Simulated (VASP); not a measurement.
Crystal: Be.

```
Be
1.0
     1.37212    0.79219    2.54442
    -1.37212    0.79219    2.54442
     0.00000   -1.58438    2.54442
Be
2
Direct
  0.22754 0.22754 0.22754
  0.77246 0.77246 0.77246
```

- Program: VASP 6.6.1
- Task: relaxation of cell and atoms
- Functional: PBEsol
- Potentials or basis: VASP PAW PBE potentials, release 64 (Be)
- Cutoff: 600 eV
- k mesh: 9 × 9 × 9
- Occupations: gaussian, width 0.1 eV
- Spin: no spin polarisation

At the start: pressure 30.2 GPa; volume 8.30 Å³/atom.

Where does the relaxation end?

Over 17 steps the energy falls by 1323.1 meV/atom and the volume is 7.82 Å³/atom (-5.7 %); space group R-3m (No. 166, to 0.1 Å) before, Fm-3m (No. 225, to 0.1 Å).

Step by step:
```
step  energy change (eV)  largest force (eV/Å)  pressure (GPa)  volume (Å³)
   1              0.0000                3.8477           30.15        16.59
   2             -0.9098                0.2328           -2.94        20.63
   3             -0.9148                0.0347           -1.86        20.32
   4             -1.0676                0.1975           -3.59        20.25
   5             -1.4071                0.5045           -7.08        19.97
   6             -2.1952                1.0361          -12.43        18.94
   7             -1.8540                0.8923           27.52        15.38
   8             -2.4186                1.0639           -7.90        17.67
   9             -2.4146                1.0791           -9.95        17.96
  10             -2.4897                0.7189           -3.39        16.77
  11             -2.4902                0.7452           -4.13        16.86
  12             -2.5652                0.6156           -4.00        16.46
  13             -2.6237                0.2737            3.93        15.23
  14             -2.6414                0.2520           -0.52        15.73
  15             -2.6445                0.1436            0.47        15.61
  16             -2.6446                0.1115            0.75        15.57
  17             -2.6463                0.0047            0.08        15.65
```

Final structure:
```
CELL_PARAMETERS angstrom
1.11643 0.64457 3.62413
-1.11643 0.64457 3.62413
0.00000 -1.28914 3.62413
ATOMIC_POSITIONS crystal
Be 0.25003 0.25003 0.25003
Be 0.74997 0.74997 0.74997
```

Caveat: a cell axis changed by over 15 % at a fixed basis, so the end point is rough; the PAW data sets were made with another functional, which shifts forces and pressure a little.

Timing: the PBEsol cell relaxation behind this (2 atoms in its input) took 67 s (wall time) on one MPI rank of Intel Xeon (Emerald Rapids). The command was `mpirun -np 1 vasp_std > vasp.out`. The host was shared with other jobs.
